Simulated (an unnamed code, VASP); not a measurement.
## One calculation of Mo5W, two programs

```
Mo W
1.0
     3.16414    0.00000    0.00000
     0.00000    3.16414    0.00000
     0.00000    0.00000    9.49516
Mo W
5 1
Direct
  0.00000 0.00000 0.66608
  0.50000 0.50000 0.83287
  0.50000 0.50000 0.16713
  0.00000 0.00000 0.33392
  0.50000 0.50000 0.50000
  0.00000 0.00000 0.00000
```

Alike in both runs: functional PBE; k mesh 12 × 12 × 4; occupations gaussian, width 0.1 eV; no spin polarisation.

The unnamed code relaxed the structure, and its values are those at the end. VASP's run is a single point on that final structure, the one shown.

```csv
,VASP,unnamed code
version,VASP 6.6.1,unnamed code
potentials or method,"VASP PAW PBE potentials, release 64 (Mo_sv, W_sv)","scalar-relativistic, plane waves, PAW"
plane-wave cutoff (eV),520,420
valence electrons in the cell,84,84
```

VASP gave:

```
gap on the k mesh at the Fermi level (eV) : none
pressure (GPa)                            : 0.5
```

Task: What did the unnamed code give for the same quantities?

Result: gap on the k mesh at the Fermi level (eV): none; pressure (GPa): 0.0.

A gap of «none» marks a metal or a gap that the smearing closes.

Neither program's run includes spin-orbit coupling.

How long it took:

- unnamed code: 177 s of wall time on 1 thread of an Intel Xeon at 2.5 GHz (Skylake/Cascade Lake), started by `dft run input.yaml --threads 1 --pin off --max-ram 2560MiB --backend cpu --events-out ev --progress --plain --runs-dir out`.

Each run was timed once on a host shared with other jobs, which can slow it. The unnamed code's time covers its whole relaxation, of 4 steps. The unnamed code was a development build.
